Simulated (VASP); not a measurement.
# Cr (Im-3m) in VASP: further runs

The runs below take Cr through single point, with PBE.

All numbers are computed with VASP 6.6.1; they aren't measurements. Logs are shortened: lines on timing, memory, paths and dates and some standing lists are left out, and cuts for length are marked.

### 1 The cell of the first run

Symmetry: Im-3m, No. 229, cubic system. The conventional cell has a = 2.884 Å, b = 2.884 Å, c = 2.884 Å, α = 90.00°, β = 90.00°, γ = 90.00°. Cr (site symmetry m-3m) has 14 Cr at 2.50 to 2.88 Å within 3.3 Å.

### 2 Single point, PBE

The input, INCAR:

```
SYSTEM = Cr
PREC     = Accurate       ! precision mode
ENCUT    = 520            ! plane-wave cutoff, eV
EDIFF    = 1E-6           ! SCF threshold, eV
ISMEAR   = 0              ! smearing method
SIGMA    = 0.1            ! smearing width, eV
LREAL    = .False.        ! projectors in reciprocal space
LASPH    = .True.         ! aspherical terms in the spheres
NELM     = 100            ! most SCF steps
ALGO     = Fast           ! electronic algorithm
ISIF     = 2              ! what is computed and relaxed
LWAVE    = .False.        ! write WAVECAR
LCHARG   = .True.         ! write CHGCAR
GGA      = PE             ! functional
LELF     = .True.         ! ELF
LVHAR    = .True.       
NBANDS   = 12             ! bands
```

The input, KPOINTS:

```
regular mesh
0
Gamma
  20 20 20
  0 0 0
```

The input, POSCAR:

```
Cr
1.0
   -1.4419500000      1.4419500000      1.4419500000
    1.4419500000     -1.4419500000      1.4419500000
    1.4419500000      1.4419500000     -1.4419500000
Cr
1
Direct
    0.0000000000      0.0000000000      0.0000000000
```

Potentials or basis: VASP PAW PBE potentials, release 64 (Cr_pv).

Launch:

```console
$ cat potpaw_PBE.64/Cr_pv/POTCAR > POTCAR
$ mpirun -np 1 vasp_std > vasp.out
```

OUTCAR:

```text
SYSTEM = Cr
   PREC = Accurate
   ENCUT = 520
   EDIFF = 1E-6
   ISMEAR = 0
   LREAL = .False.
   LASPH = .True.
   NELM = 100
   ISIF = 2
   GGA = PE

 ion  position               nearest neighbor table
   1  0.000  0.000  0.000-

  LATTYP: Found a body centered cubic cell.
 ALAT       =     2.8839000000

  Lattice vectors:

 A1 = (  -1.4419500000,   1.4419500000,   1.4419500000)
 A2 = (   1.4419500000,  -1.4419500000,   1.4419500000)
 A3 = (   1.4419500000,   1.4419500000,  -1.4419500000)

Analysis of symmetry for initial positions (statically):
=====================================================================
 Subroutine PRICEL returns:
 Original cell was already a primitive cell.

 Routine SETGRP: Setting up the symmetry group for a
 body centered cubic supercell.

 Subroutine GETGRP returns: Found 48 space group operations
 (whereof 48 operations were pure point group operations)
 out of a pool of 48 trial point group operations.

The static configuration has the point symmetry O_h .

Analysis of symmetry for dynamics (positions and initial velocities):
=====================================================================
 Subroutine PRICEL returns:
 Original cell was already a primitive cell.

 Routine SETGRP: Setting up the symmetry group for a
 body centered cubic supercell.

 Subroutine GETGRP returns: Found 48 space group operations
 (whereof 48 operations were pure point group operations)
 out of a pool of 48 trial point group operations.

The dynamic configuration has the point symmetry O_h .

 Subroutine INISYM returns: Found 48 space group operations
 (whereof 48 operations are pure point group operations),
 and found     1 'primitive' translations

----------------------------------------------------------------------------------------

                                     Primitive cell

  volume of cell :      11.9925

  direct lattice vectors                    reciprocal lattice vectors
    -1.441950000  1.441950000  1.441950000     0.000000000  0.346752661  0.346752661
     1.441950000 -1.441950000  1.441950000     0.346752661  0.000000000  0.346752661
     1.441950000  1.441950000 -1.441950000     0.346752661  0.346752661  0.000000000

  length of vectors
     2.497530662  2.497530662  2.497530662     0.490382316  0.490382316  0.490382316

  position of ions in fractional coordinates (direct lattice)
     0.000000000  0.000000000  0.000000000

  ion indices of the primitive-cell ions
   primitive index   ion index
[... 76 lines left out ...]
   NSW    =      0    number of steps for IOM
   IBRION =     -1    ionic relax: 0-MD 1-quasi-New 2-CG
   NFREE  =      0    steps in history (QN), initial steepest desc. (CG)
   ISIF   =      2    stress and relaxation
   ISYM   =      2    0-nonsym 1-usesym 2-fastsym
   POTIM  = 0.5000    time-step for ionic-motion
   TEBEG  =    0.0;   TEEND  =   0.0 temperature during run
   PSTRESS=    0.0 pullay stress
   NELECT =      12.0000    total number of electrons
   NUPDOWN=      -1.0000    fix difference up-down
   EMIN   =  10.00;   EMAX   =-10.00  energy-range for DOS
   EFERMI =   0.00;   METHOD = LEGACY
   ISMEAR =     0;   SIGMA  =   0.10  broadening in eV -4-tet -1-fermi 0-gaus
   EFERMI_NEDOS =   21; number of points for ismear=-14 and -15
   IALGO  =     68    algorithm
   IMIX   =      4    mixing-type and parameters
     AMIX     =   0.40;   BMIX     =  1.00
     AMIX_MAG =   1.60;   BMIX_MAG =  1.00
  volume/ion in A,a.u.               =      11.99        80.93
  Fermi-wavevector in a.u.,A,eV,Ry     =   1.637439  3.094310 36.480015  2.681205
  Thomas-Fermi vector in A             =   2.728578
   LORBIT       =      0    0 simple, 1 ext, 2 COOP (PROOUT), +10 PAW based schemes
   GGA     = PE    functional components
   LHFCALC =     F    Hartree Fock is set to
   AEXX    =    0.0000 exact exchange contribution
   IVDW    =     0    specifies the selected vdW correction
   LEPSILON=     F    determine dielectric tensor
   LRPA    =     F    only Hartree local field effects (RPA)
 non-spin polarized calculation
 RMM-DIIS sequential band-by-band and
 Gauss-broadening in eV      SIGMA  =   0.10
  energy-cutoff  :      520.00
  volume of cell :       11.99
 maximum number of plane-waves:       336
   NGX =  9   NGY =  9   NGZ =  9

 number of electron      11.9999992 magnetization

 Free energy of the ion-electron system (eV)
  ---------------------------------------------------
  ext. energy  EPLUGINS =         0.00000000
  ---------------------------------------------------
  free energy    TOTEN  =        -9.50471531 eV

  energy without entropy =       -9.50107645  energy(sigma->0) =       -9.50289588

 E-fermi :  10.4602     XC(G=0): -13.4574

 val. band max:       10.4490408484   @ k =  -0.3000   0.3500   0.2000
 cond. band min:      10.4773101897   @ k =   0.1500   0.0500   0.0000
 fundamental gap:      0.0282693413
 Fermi energy:        10.4602449522

 k-point     1 :       0.0000    0.0000    0.0000
  band No.  band energies     occupation
      1     -32.3307      2.00000
      2     -32.3307      2.00000
      3     -32.3307      2.00000
      4       2.7265      2.00000
      5       9.5801      2.00000
      6       9.5801      2.00000
      7       9.5801      2.00000
      8      11.5363      0.00000
      9      11.5363      0.00000
     10      17.5312      0.00000
     11      32.4539      0.00000
     12      32.4539      0.00000
[... 331 lines left out ...]
 k-point    24 :       0.2500    0.1000    0.0000
  band No.  band energies     occupation
      1     -32.8784      2.00000
      2     -32.5084      2.00000
      3     -32.3611      2.00000
      4       5.8691      2.00000
      5       8.5876      2.00000
      6       9.0616      2.00000
      7      11.1783      0.00000
      8      11.7947      0.00000
      9      12.1079      0.00000
     10      17.5300      0.00000
     11      25.0614      0.00000
     12      28.2417      0.00000

 [... further k-points ...]
[... 5 lines left out ...]
  --------------------------------------------------------------------------------------
  -------------------------------------------------------------------------------------
  Total       -0.7114820     -0.7114820     -0.7114820      0.0000000      0.0000000     -0.0000000
  in kB      -95.0525737    -95.0525737    -95.0525737      0.0000000      0.0000000     -0.0000000
  external PRESSURE =     -95.0525737 kB  Pullay stress =       0.0000000 kB

 VOLUME and BASIS-vectors are now :
 -----------------------------------------------------------------------------
  energy-cutoff  :      520.00
  volume of cell :       11.99
      direct lattice vectors                 reciprocal lattice vectors
    -1.441950000  1.441950000  1.441950000     0.000000000  0.346752661  0.346752661
     1.441950000 -1.441950000  1.441950000     0.346752661  0.000000000  0.346752661
     1.441950000  1.441950000 -1.441950000     0.346752661  0.346752661  0.000000000

 POSITION                                       TOTAL-FORCE (eV/Angst)
 -----------------------------------------------------------------------------------
      0.00000      0.00000      0.00000        -0.000000     -0.000000     -0.000000
 -----------------------------------------------------------------------------------
    total drift:                                0.000000     -0.000000      0.000000

  FREE ENERGIE OF THE ION-ELECTRON SYSTEM (eV)
  ---------------------------------------------------
  free  energy   TOTEN  =        -9.5047153071 eV

  energy  without entropy=       -9.5010764451  energy(sigma->0) =       -9.50289588
```

OSZICAR:

```text
N       E                     dE             d eps       ncg     rms          rms(c)
DAV:   1     0.799923345715E+02    0.79992E+02   -0.70945E+03  6168   0.119E+03
DAV:   2    -0.100334998116E+02   -0.90026E+02   -0.86978E+02  6268   0.296E+02
DAV:   3    -0.112316885281E+02   -0.11982E+01   -0.11929E+01  6828   0.410E+01
DAV:   4    -0.112380805004E+02   -0.63920E-02   -0.63918E-02  6616   0.300E+00
DAV:   5    -0.112381604164E+02   -0.79916E-04   -0.79917E-04  6664   0.308E-01    0.124E+01
RMM:   6    -0.952988890599E+01    0.17083E+01   -0.44417E+00  6553   0.248E+01    0.210E+00
RMM:   7    -0.951448827418E+01    0.15401E-01   -0.77500E-02  6848   0.338E+00    0.112E+00
RMM:   8    -0.950581639936E+01    0.86719E-02   -0.11811E-02  7040   0.111E+00    0.289E-01
RMM:   9    -0.950470761185E+01    0.11088E-02   -0.29602E-03  6971   0.683E-01    0.441E-02
RMM:  10    -0.950472110338E+01   -0.13492E-04   -0.15436E-04  7094   0.187E-01    0.139E-02
RMM:  11    -0.950471432444E+01    0.67789E-05   -0.20003E-05  7243   0.685E-02    0.429E-03
RMM:  12    -0.950471530707E+01   -0.98264E-06   -0.40811E-06  5318   0.306E-02
   1 F= -.95047153E+01 E0= -.95028959E+01  d E =-.363886E-02
```

stdout:

```text
POSCAR found type information on POSCAR Cr
 POSCAR found :  1 types and       1 ions
 scaLAPACK will be used
 LDA part: xc-table for (Slater+PW92), standard interpolation
 POSCAR, INCAR and KPOINTS ok, starting setup
 FFT: planning ... GRIDC
 FFT: planning ... GRID_SOFT
 FFT: planning ... GRID
 WAVECAR not read
 entering main loop
```

Wall time 26 s (1 thread of Intel Xeon 6975P-C, shared host); peak memory 0.15 GiB.

What came out:

| Item | Value |
| --- | --- |
| Free energy | -9.5047 eV |
| Pressure | -9.5 GPa |
| Band gap on the k mesh | zero (band 6 reaches 12.76 eV, above the bottom of band 7 at 9.58 eV) |

Caveat: the run has no spin polarisation. Spin polarisation is off, so any magnetic state and its effect on volume and gap are missing.

### 3 Single point, PBE (volume scaled by 1.06)

The input, INCAR:

```
PREC     = Accurate       # precision mode
ENCUT    = 520            # plane-wave cutoff, eV
EDIFF    = 1E-6           # SCF threshold, eV
ISMEAR   = 0              # smearing method
SIGMA    = 0.1            # smearing width, eV
LREAL    = F              # projectors in reciprocal space
LASPH    = T              # aspherical terms in the spheres
NELM     = 100            # most SCF steps
ALGO     = Normal         # electronic algorithm
ISIF     = 2              # what is computed and relaxed
LWAVE    = F              # write WAVECAR
LCHARG   = F              # write CHGCAR
GGA      = PE             # functional
NBANDS   = 12             # bands
```

The input, KPOINTS:

```
Automatic mesh
0
Gamma
  20 20 20
```

The input, POSCAR:

```
Cr
1.0
   -1.4518419962      1.4518419962      1.4518419962
    1.4518419962     -1.4518419962      1.4518419962
    1.4518419962      1.4518419962     -1.4518419962
Cr
1
Direct
    0.0000000000      0.0000000000      0.0000000000
```

Potentials or basis: VASP PAW PBE potentials, release 64 (Cr_pv).

Launch:

```console
$ cat potpaw_PBE.64/Cr_pv/POTCAR > POTCAR
$ mpirun -np 1 vasp_std > vasp.out
```

Run time: 24 s. Hardware: 1 thread of Intel Xeon 6975P-C, shared host; peak memory 0.16 GiB.

The run converged. Its results:

| Item | Value |
| --- | --- |
| Free energy | -9.4868 eV |
| Pressure | -13.7 GPa |
| Band gap on the k mesh | zero (band 6 reaches 12.41 eV, above the bottom of band 7 at 9.32 eV) |

Levels at points of the mesh, in eV from the Fermi level:
| k point | band 2 | band 3 | band 4 | band 5 | band 6 | band 7 | band 8 | band 9 | band 10 | band 11 |
| --- | --- | --- | --- | --- | --- | --- | --- | --- | --- | --- |
| (0.00, 0.00, 0.00) | -42.81 | -42.81 | -7.65 | -0.85 | -0.85 | -0.85 | 1.05 | 1.05 | 7.06 | 21.84 |
| (0.50, 0.00, 0.00) | -43.06 | -42.82 | -4.16 | -2.28 | 0.97 | 1.04 | 1.35 | 2.59 | 7.05 | 9.24 |
| (0.50, 0.50, 0.50) | -43.34 | -43.34 | -3.98 | -3.98 | 2.24 | 2.24 | 2.24 | 7.06 | 10.09 | 10.09 |

Caveat: the run has no spin polarisation. Spin polarisation is off, so any magnetic state and its effect on volume and gap are missing.

### 4 Single point, PBE (volume scaled by 1.10)

The input, INCAR:

```
SYSTEM = Cr
  ALGO = Fast
  EDIFF = 1E-7
  ENCUT = 520
  GGA = PE
  ISIF = 2
  ISMEAR = 0
  LASPH = .TRUE.
  LCHARG = .FALSE.
  LREAL = .FALSE.
  LWAVE = .FALSE.
  NBANDS = 12
  NELM = 80
  PREC = Accurate
  SIGMA = 0.1
```

The input, KPOINTS:

```
k-points
0
G
  20 20 20
  0 0 0
```

The input, POSCAR:

```
Cr
1.0
   -1.4698791448      1.4698791448      1.4698791448
    1.4698791448     -1.4698791448      1.4698791448
    1.4698791448      1.4698791448     -1.4698791448
Cr
1
Direct
    0.0000000000      0.0000000000      0.0000000000
```

Potentials or basis: VASP PAW PBE potentials, release 64 (Cr_pv).

Launch:

```console
$ cat potpaw_PBE.64/Cr_pv/POTCAR > POTCAR
$ mpirun -np 1 vasp_std > vasp.out
```

OUTCAR:

```text
SYSTEM = Cr
   EDIFF = 1E-7
   ENCUT = 520
   GGA = PE
   ISIF = 2
   ISMEAR = 0
   LASPH = .TRUE.
   LREAL = .FALSE.
   NELM = 80
   PREC = Accurate

 ion  position               nearest neighbor table
   1  0.000  0.000  0.000-

  LATTYP: Found a body centered cubic cell.
 ALAT       =     2.9397582896

  Lattice vectors:

 A1 = (  -1.4698791448,   1.4698791448,   1.4698791448)
 A2 = (   1.4698791448,  -1.4698791448,   1.4698791448)
 A3 = (   1.4698791448,   1.4698791448,  -1.4698791448)

Analysis of symmetry for initial positions (statically):
=====================================================================
 Subroutine PRICEL returns:
 Original cell was already a primitive cell.

 Routine SETGRP: Setting up the symmetry group for a
 body centered cubic supercell.

 Subroutine GETGRP returns: Found 48 space group operations
 (whereof 48 operations were pure point group operations)
 out of a pool of 48 trial point group operations.

The static configuration has the point symmetry O_h .

Analysis of symmetry for dynamics (positions and initial velocities):
[... 158 lines left out ...]
 E-fermi :   9.6782     XC(G=0): -13.1312

 val. band max:        9.6772641170   @ k =  -0.2000   0.3000   0.1000
 cond. band min:       9.6789975857   @ k =  -0.2000   0.2500   0.1000
 fundamental gap:      0.0017334686
 Fermi energy:         9.6782184947

 k-point     1 :       0.0000    0.0000    0.0000
  band No.  band energies     occupation
      1     -33.1763      2.00000
      2     -33.1763      2.00000
      3     -33.1763      2.00000
      4       2.1712      2.00000
      5       8.8692      2.00000
      6       8.8692      2.00000
      7       8.8692      2.00000
      8      10.6842      0.00000
      9      10.6842      0.00000
     10      16.7269      0.00000
     11      31.2270      0.00000
     12      31.2270      0.00000
[... 331 lines left out ...]
 k-point    24 :       0.2500    0.1000    0.0000
  band No.  band energies     occupation
      1     -33.6304      2.00000
      2     -33.3251      2.00000
      3     -33.2012      2.00000
      4       5.2347      2.00000
      5       7.9567      2.00000
      6       8.3712      2.00000
      7      10.3523      0.00000
      8      10.9146      0.00000
      9      11.1972      0.00000
     10      16.7253      0.00000
     11      23.6029      0.00000
     12      26.8662      0.00000

 [... further k-points ...]
[... 5 lines left out ...]
  --------------------------------------------------------------------------------------
  -------------------------------------------------------------------------------------
  Total       -1.6160465     -1.6160465     -1.6160465      0.0000000     -0.0000000      0.0000000
  in kB     -203.8259945   -203.8259945   -203.8259945      0.0000000     -0.0000000      0.0000000
  external PRESSURE =    -203.8259945 kB  Pullay stress =       0.0000000 kB

 VOLUME and BASIS-vectors are now :
 -----------------------------------------------------------------------------
  energy-cutoff  :      520.00
  volume of cell :       12.70
      direct lattice vectors                 reciprocal lattice vectors
    -1.469879145  1.469879145  1.469879145     0.000000000  0.340164021  0.340164021
     1.469879145 -1.469879145  1.469879145     0.340164021  0.000000000  0.340164021
     1.469879145  1.469879145 -1.469879145     0.340164021  0.340164021  0.000000000

 POSITION                                       TOTAL-FORCE (eV/Angst)
 -----------------------------------------------------------------------------------
      0.00000      0.00000      0.00000        -0.000000     -0.000000     -0.000000
 -----------------------------------------------------------------------------------
    total drift:                                0.000000     -0.000000     -0.000000

  FREE ENERGIE OF THE ION-ELECTRON SYSTEM (eV)
  ---------------------------------------------------
  free  energy   TOTEN  =        -9.4375158989 eV

  energy  without entropy=       -9.4336245264  energy(sigma->0) =       -9.43557021
```

Run time: 29 s. Hardware: 1 thread of Intel Xeon 6975P-C, shared host; peak memory 0.16 GiB.

Results:

```
Free energy            : -9.4375 eV
Pressure               : -20.4 GPa
Band gap on the k mesh : zero (band 6 reaches 11.80 eV, above the bottom of band 7 at 8.87 eV)
```

Caveat: the run has no spin polarisation.

### 5 Overview

| cell | gap on the mesh (eV) | pressure (GPa) |
| --- | --- | --- |
| a = 2.498 Å, angles 109.5°, 1 atom | none | -9.5 |
| a = 2.515 Å, angles 109.5°, 1 atom | none | -13.7 |
| a = 2.546 Å, angles 109.5°, 1 atom | none | -20.4 |

Alike in all rows: task single point; level PBE; potentials or basis VASP PAW PBE potentials, release 64 (Cr_pv); no spin polarisation; k mesh 20 × 20 × 20; cutoff (eV) 520; smearing gaussian 0.1 eV.

Caveats: the run has no spin polarisation.

Absolute energies hang on the potentials; compare differences alone.
